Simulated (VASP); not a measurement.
# MgSe (Imm2) in VASP: further runs

MgSe is run at these levels: LDA; tasks: single point.

Program: VASP 6.6.1. These are calculated values, not measurements. Logs are shortened: lines on timing, memory, paths and dates and some standing lists are left out, and cuts for length are marked.

## 1. The cell of the first run

Symmetry: Imm2, No. 44, orthorhombic system. Conventional cell: a = 4.150 Å, b = 4.193 Å, c = 5.832 Å, α = 90.00°, β = 90.00°, γ = 90.00°. Mg (site symmetry mm2) has 4 Se at 2.54 to 2.55 Å within 3.4 Å. Within 3.4 Å of Se (site symmetry mm2) lie 4 Mg at 2.54 to 2.55 Å.

## 2. Single point, LDA (strained cell)

Input file INCAR:

```
ALGO = Normal
EDIFF = 1E-6
ENCUT = 600
GGA = CA
GGA_COMPAT = F
ISIF = 2
ISMEAR = 0
LASPH = T
LCHARG = F
LREAL = F
LWAVE = F
NBANDS = 11
NELM = 120
PREC = Accurate
SIGMA = 0.02
```

Input file KPOINTS:

```
k-points
0
Gamma
  6 6 6
```

Input file POSCAR:

```
MgSe
1.0
    0.0152551049      2.9498447998      2.9160784140
    2.9498447998      0.0152551049      2.9160784140
    2.9650999047      2.9650999047      0.0000000000
Mg Se
1 1
Direct
    0.0010403813      0.0010403813     -0.0010403813
    0.2489596187      0.2489596187      0.2510403813
```

Potentials or basis: VASP PAW LDA potentials, release 64 (Mg, Se).

Run with:

```console
cat potpaw_LDA.64/Mg/POTCAR potpaw_LDA.64/Se/POTCAR > POTCAR
mpirun -np 1 vasp_std > vasp.out
```

OUTCAR:

```text
EDIFF = 1E-6
   ENCUT = 600
   GGA = CA
   ISIF = 2
   ISMEAR = 0
   LASPH = T
   LREAL = F
   NELM = 120
   PREC = Accurate

 ion  position               nearest neighbor table
   1  0.001  0.001  0.999-   2 2.54   2 2.54   2 2.55   2 2.55
   2  0.249  0.249  0.251-   1 2.54   1 2.54   1 2.55   1 2.55

  LATTYP: Found a body centered orthorhombic cell.
 ALAT       =     4.1501365465
 B/A-ratio  =     1.0103967549
 C/A-ratio  =     1.4052927567

  Lattice vectors:

 A1 = (   2.9498447998,   0.0152551049,  -2.9160784140)
 A2 = (  -2.9498447998,  -0.0152551049,  -2.9160784140)
 A3 = (   0.0152551049,   2.9498447998,   2.9160784140)

Analysis of symmetry for initial positions (statically):
=====================================================================
 Subroutine PRICEL returns:
 Original cell was already a primitive cell.

 Routine SETGRP: Setting up the symmetry group for a
 body centered orthorhombic supercell.

 Subroutine GETGRP returns: Found  4 space group operations
 (whereof  4 operations were pure point group operations)
 out of a pool of  8 trial point group operations.

The static configuration has the point symmetry C_2v.

Analysis of symmetry for dynamics (positions and initial velocities):
=====================================================================
 Subroutine PRICEL returns:
 Original cell was already a primitive cell.

 Routine SETGRP: Setting up the symmetry group for a
 body centered orthorhombic supercell.

 Subroutine GETGRP returns: Found  4 space group operations
 (whereof  4 operations were pure point group operations)
 out of a pool of  8 trial point group operations.

The dynamic configuration has the point symmetry C_2v.

 Subroutine INISYM returns: Found  4 space group operations
 (whereof  4 operations are pure point group operations),
 and found     1 'primitive' translations

----------------------------------------------------------------------------------------

                                     Primitive cell

  volume of cell :      50.7476

  direct lattice vectors                    reciprocal lattice vectors
     0.015255105  2.949844800  2.916078414    -0.170381570  0.170381570  0.171463153
     2.949844800  0.015255105  2.916078414     0.170381570 -0.170381570  0.171463153
     2.965099905  2.965099905  0.000000000     0.168628382  0.168628382 -0.171463153

  length of vectors
     4.147930855  4.147930855  4.193284499     0.295735307  0.295735307  0.293718701

  position of ions in fractional coordinates (direct lattice)
     0.001040381  0.001040381  0.998959619
     0.248959619  0.248959619  0.251040381

  ion indices of the primitive-cell ions
   primitive index   ion index
                 1           1
                 2           2

----------------------------------------------------------------------------------------

 KPOINTS: k-points

Automatic generation of k-mesh.
 Grid dimensions read from file:
 generate k-points for:    6    6    6

 Generating k-lattice:

  Cartesian coordinates                     Fractional coordinates (reciprocal lattice)
    -0.028396928  0.028396928  0.028577192     0.166666667  0.000000000  0.000000000
     0.028396928 -0.028396928  0.028577192     0.000000000  0.166666667  0.000000000
     0.028104730  0.028104730 -0.028577192     0.000000000  0.000000000  0.166666667

  Length of vectors
     0.049289218  0.049289218  0.048953117

  Shift w.r.t. Gamma in fractional coordinates (k-lattice)
     0.000000000  0.000000000  0.000000000

 Subroutine IBZKPT returns following result:
 ===========================================

 Found     46 irreducible k-points:

 Following reciprocal coordinates:
            Coordinates               Weight
  0.000000  0.000000  0.000000      1.000000
  0.166667 -0.000000  0.000000      4.000000
  0.333333  0.000000  0.000000      4.000000
  0.500000 -0.000000  0.000000      2.000000
  0.166667  0.166667  0.000000      2.000000
  0.333333  0.166667  0.000000      4.000000
[... 16 lines left out ...]
 -0.166667  0.333333  0.166667      4.000000
  0.500000  0.500000  0.166667      4.000000
 [... further k-points ...]
   k-points           NKPTS =     46   k-points in BZ     NKDIM =     46   number of bands    NBANDS=     11
   number of dos      NEDOS =    301   number of ions     NIONS =      2
   total plane-waves  NPLWV =  46656
   dimension x,y,z NGX =    36 NGY =   36 NGZ =   36
   dimension x,y,z NGXF=    72 NGYF=   72 NGZF=   72
   ions per type =               1   1
   NGX,Y,Z   is equivalent  to a cutoff of  14.43, 14.43, 14.27 a.u.
   NGXF,Y,Z  is equivalent  to a cutoff of  28.86, 28.86, 28.54 a.u.
 SYSTEM =  unknown system
   PREC   = accura    normal or accurate (medium, high low for compatibility)
   ISTART =      0    job   : 0-new  1-cont  2-samecut
   ICHARG =      2    charge: 1-file 2-atom 10-const
   ISPIN  =      1    spin polarized calculation?
   LNONCOLLINEAR =      F non collinear calculations
   LSORBIT =      F    spin-orbit coupling
   LASPH  =      T    aspherical Exc in radial PAW
   ENCUT  =  600.0 eV  44.10 Ry    6.64 a.u.   8.28  8.28  8.38*2*pi/ulx,y,z
   NELM   =    120;   NELMIN=  2; NELMDL= -5     # of ELM steps
   EDIFF  = 0.1E-05   stopping-criterion for ELM
   LREAL  =      F    real-space projection
   EDIFFG = 0.1E-04   stopping-criterion for IOM
   NSW    =      0    number of steps for IOM
   IBRION =     -1    ionic relax: 0-MD 1-quasi-New 2-CG
   NFREE  =      0    steps in history (QN), initial steepest desc. (CG)
   ISIF   =      2    stress and relaxation
   ISYM   =      2    0-nonsym 1-usesym 2-fastsym
   POTIM  = 0.5000    time-step for ionic-motion
   TEBEG  =    0.0;   TEEND  =   0.0 temperature during run
   PSTRESS=    0.0 pullay stress
   NELECT =       8.0000    total number of electrons
   NUPDOWN=      -1.0000    fix difference up-down
   EMIN   =  10.00;   EMAX   =-10.00  energy-range for DOS
   EFERMI =   0.00;   METHOD = LEGACY
   ISMEAR =     0;   SIGMA  =   0.02  broadening in eV -4-tet -1-fermi 0-gaus
   EFERMI_NEDOS =   21; number of points for ismear=-14 and -15
   IALGO  =     38    algorithm
   IMIX   =      4    mixing-type and parameters
     AMIX     =   0.40;   BMIX     =  1.00
     AMIX_MAG =   1.60;   BMIX_MAG =  1.00
  volume/ion in A,a.u.               =      25.37       171.23
  Fermi-wavevector in a.u.,A,eV,Ry     =   0.884368  1.671213 10.641200  0.782106
  Thomas-Fermi vector in A             =   2.005258
   LORBIT       =      0    0 simple, 1 ext, 2 COOP (PROOUT), +10 PAW based schemes
   GGA     = CA    functional components
   LHFCALC =     F    Hartree Fock is set to
   AEXX    =    0.0000 exact exchange contribution
   IVDW    =     0    specifies the selected vdW correction
   LEPSILON=     F    determine dielectric tensor
   LRPA    =     F    only Hartree local field effects (RPA)
 non-spin polarized calculation
 Gauss-broadening in eV      SIGMA  =   0.02
  energy-cutoff  :      600.00
  volume of cell :       50.75
 maximum number of plane-waves:      1709
 NGX is ok and might be reduce to    36
   NGX = 17   NGY = 17   NGZ = 17

 number of electron       8.0000000 magnetization

 Free energy of the ion-electron system (eV)
  ---------------------------------------------------
  ext. energy  EPLUGINS =         0.00000000
  ---------------------------------------------------
  free energy    TOTEN  =        -8.46854897 eV

  energy without entropy =       -8.46854897  energy(sigma->0) =       -8.46854897

 E-fermi :   0.9223     XC(G=0):  -8.6492

 val. band max:        0.8103149594   @ k =   0.0000   0.0000   0.0000
 cond. band min:       3.3392468838   @ k =   0.0000   0.0000   0.0000
 fundamental gap:      2.5289319244
 Fermi energy:         0.9223245332

 k-point     1 :       0.0000    0.0000    0.0000
  band No.  band energies     occupation
      1     -10.9704      2.00000
      2       0.7459      2.00000
      3       0.8085      2.00000
      4       0.8103      2.00000
      5       3.3392      0.00000
      6       7.7952      0.00000
      7       7.8662      0.00000
      8       7.9238      0.00000
      9      11.0168      0.00000
     10      11.2101      0.00000
     11      12.4015      0.00000

 k-point     2 :       0.1667   -0.0000    0.0000
  band No.  band energies     occupation
      1     -10.8325      2.00000
      2      -0.4528      2.00000
      3       0.6331      2.00000
      4       0.7031      2.00000
      5       4.4587      0.00000
      6       7.7048      0.00000
      7       8.0541      0.00000
      8       8.1588      0.00000
      9      10.2840      0.00000
     10      10.4356      0.00000
     11      12.0646      0.00000

 k-point     3 :       0.3333    0.0000    0.0000
  band No.  band energies     occupation
      1     -10.5266      2.00000
      2      -1.9773      2.00000
      3       0.4324      2.00000
      4       0.5139      2.00000
      5       4.9761      0.00000
      6       7.8154      0.00000
      7       7.9609      0.00000
      8       8.4889      0.00000
      9      11.2246      0.00000
     10      11.2889      0.00000
     11      11.4519      0.00000
[... 267 lines left out ...]
 k-point    23 :      -0.1667    0.3333    0.1667
  band No.  band energies     occupation
      1     -10.3215      2.00000
      2      -1.9228      2.00000
      3      -0.6691      2.00000
      4      -0.0446      2.00000
      5       5.8547      0.00000
      6       7.0012      0.00000
      7       7.4638      0.00000
      8       9.9248      0.00000
      9      10.7803      0.00000
     10      13.1491      0.00000
     11      14.6344      0.00000

 k-point    24 :       0.5000    0.5000    0.1667
  band No.  band energies     occupation
      1     -10.2103      2.00000
      2      -2.0819      2.00000
      3      -0.8027      2.00000
      4      -0.2089      2.00000
      5       4.7157      0.00000
      6       6.3081      0.00000
      7       9.6232      0.00000
      8      10.4523      0.00000
      9      11.7480      0.00000
     10      13.7990      0.00000
     11      14.7846      0.00000

 [... further k-points ...]

------------------------ aborting loop because EDIFF is reached ----------------------------------------

  FORCE on cell =-STRESS in cart. coord.  units (eV):
  Direction    XX          YY          ZZ          XY          YZ          ZX
  --------------------------------------------------------------------------------------
  -------------------------------------------------------------------------------------
  Total       -0.1108176     -0.1108176     -0.0517152     -0.0759423      0.0000000      0.0000000
  in kB       -3.4986725     -3.4986725     -1.6327245     -2.3976096      0.0000000      0.0000000
  external PRESSURE =      -2.8766898 kB  Pullay stress =       0.0000000 kB

 VOLUME and BASIS-vectors are now :
 -----------------------------------------------------------------------------
  energy-cutoff  :      600.00
  volume of cell :       50.75
      direct lattice vectors                 reciprocal lattice vectors
     0.015255105  2.949844800  2.916078414    -0.170381570  0.170381570  0.171463153
     2.949844800  0.015255105  2.916078414     0.170381570 -0.170381570  0.171463153
     2.965099905  2.965099905  0.000000000     0.168628382  0.168628382 -0.171463153

 POSITION                                       TOTAL-FORCE (eV/Angst)
 -----------------------------------------------------------------------------------
      2.96510      2.96510      0.00607         0.000000      0.000000      0.000582
      1.48255      1.48255      1.45197        -0.000000     -0.000000     -0.000582
 -----------------------------------------------------------------------------------
    total drift:                                0.000000      0.000000      0.000025

  FREE ENERGIE OF THE ION-ELECTRON SYSTEM (eV)
  ---------------------------------------------------
  free  energy   TOTEN  =        -8.4685489696 eV

  energy  without entropy=       -8.4685489696  energy(sigma->0) =       -8.46854897
```

Wall time 18 s (1 thread of AMD EPYC 9R45 (Zen 5), shared host); peak memory 0.16 GiB.

What came out:

```
Free energy            : -8.4685 eV
Pressure               : -0.3 GPa
Band gap on the k mesh : 2.53 eV
```

Levels at points of the mesh, in eV from the valence-band top:
```csv
k point,band 2,band 3,band 4,band 5,band 6,band 7
"(0.00, 0.00, 0.00)",-0.06,0.00,0.00,2.53,6.98,7.06
"(0.50, 0.00, 0.00)",-3.40,-0.47,-0.38,4.09,6.73,6.89
"(0.50, 0.50, 0.00)",-3.08,-1.28,-1.19,3.19,4.69,10.86
"(0.00, 0.00, 0.50)",-3.42,-0.41,-0.37,4.14,6.83,6.89
"(0.50, 0.00, 0.50)",-3.13,-1.18,-1.17,3.21,4.78,10.72
```

Caveat: the cell differs from its parent crystal (strained cell).

(Part 1 of 2 ends here.)
